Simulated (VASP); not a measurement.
A run of VASP 6.6.1:

The input INCAR:

```
PREC     = Accurate       # precision mode
ENCUT    = 600            # plane-wave cutoff, eV
EDIFF    = 1E-6           # SCF threshold, eV
ISMEAR   = 0              # smearing method
SIGMA    = 0.01           # smearing width, eV
LREAL    = False          # projectors in reciprocal space
LASPH    = True           # aspherical terms in the spheres
NELM     = 120            # most SCF steps
ALGO     = Normal         # electronic algorithm
ISIF     = 2              # what is computed and relaxed
LWAVE    = False          # write WAVECAR
LCHARG   = False          # write CHGCAR
GGA      = PE             # functional
NBANDS   = 19             # bands
GGA_COMPAT= False
```

File KPOINTS:

```
Automatic mesh
0
Gamma
  4 4 4
```

The input POSCAR:

```
RaF2
1.0
    0.0000000000      3.1840000000      3.1840000000
    3.1840000000      0.0000000000      3.1840000000
    3.1840000000      3.1840000000      0.0000000000
Ra F
1 2
Direct
    0.0000000000      0.0000000000      0.0000000000
    0.2468592965      0.2531407035      0.2531407035
    0.7500000000      0.7500000000      0.7500000000
```

Potentials or basis: VASP PAW PBE potentials, release 64 (Ra_sv, F).

Run with:

```console
$ cat potpaw_PBE.64/Ra_sv/POTCAR potpaw_PBE.64/F/POTCAR > POTCAR
$ mpirun -np 1 vasp_std > vasp.out
```

Hardware: 1 thread of Intel Xeon 8259CL (shared host).

Task: How long does it take, and how much memory?

Result: Wall time 55 s on 1 thread of Intel Xeon 8259CL (shared host), peak memory 0.22 GiB. Counts: scf iterations 17, k points 18.
